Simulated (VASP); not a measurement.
Here is a VASP 6.6.1 calculation.

Contents of INCAR:

```
ALGO     = Normal         # electronic algorithm
EDIFF    = 1E-6           # SCF threshold, eV
ENCUT    = 600            # plane-wave cutoff, eV
GGA      = PE             # functional
GGA_COMPAT= F            
ISIF     = 2              # what is computed and relaxed
ISMEAR   = 0              # smearing method
ISPIN    = 2              # spin polarisation
LASPH    = T              # aspherical terms in the spheres
LCHARG   = F              # write CHGCAR
LDAU     = T              # DFT+U
LDAUJ    = 0 0 0 0      
LDAUL    = -1 -1 2 -1     # shell
LDAUPRINT= 1            
LDAUTYPE = 2            
LDAUU    = 0 0 4 0        # U, eV
LMAXMIX  = 4              # l up to which the mixer works
LORBIT   = 11             # projections on sites
LREAL    = F              # projectors in reciprocal space
LWAVE    = F              # write WAVECAR
MAGMOM   = 0 0 1 0 0 0    # initial moments
NBANDS   = 34             # bands
NELM     = 200            # most SCF steps
PREC     = Accurate       # precision mode
SIGMA    = 0.1            # smearing width, eV
```

File KPOINTS:

```
k-points
0
Gamma
  4 4 4
```

POSCAR

```
BaMgTiO3
1.0
    4.2445705032     -3.1222515491      0.0000000000
    4.2445705032      3.1222515491      0.0000000000
   -1.7581766204      0.0000000000      4.3904501942
Ba Mg Ti O
1 1 1 3
Direct
    0.0434687200      0.0434687200      0.9676899800
    0.3470166500      0.3470166500      0.6784669500
    0.5853657500      0.5853657500      0.4098466600
    0.4304633100      0.9491523000      0.5153796400
    0.9491523000      0.4304633100      0.5153796400
    0.3744332700      0.3744332700      0.1132371200
```

Potentials or basis: VASP PAW PBE potentials, release 64 (Ba_sv, Mg, Ti_sv, O).

Command:

```bash
$ cat potpaw_PBE.64/Ba_sv/POTCAR potpaw_PBE.64/Mg/POTCAR potpaw_PBE.64/Ti_sv/POTCAR potpaw_PBE.64/O/POTCAR > POTCAR
$ mpirun -np 1 vasp_std > vasp.out
```

**Question.** What does it give for the largest force?

**Answer.** 0.860 eV/Å.

**Question.** Predict the net moment.

**Answer.** 0.00 μB per cell.

**Question.** What does it give for the band gap on the k mesh?

**Answer.** 0.74 eV.

Eigenvalues of the final occupation matrices:
```
    site  spin  trace               eigenvalues
site 3 d     1   0.96  0.07 0.08 0.20 0.21 0.39
site 3 d     2   0.96  0.07 0.08 0.20 0.21 0.39
```

Caveat: spin-orbit coupling is left out, which moves the levels of the heavy elements. A k mesh can miss the band edges.

Time and hardware: the PBE+U single point behind this (6 atoms in its input) took 5.6 min of wall time on one MPI rank of Intel Xeon 8259CL. The host was shared with other jobs.
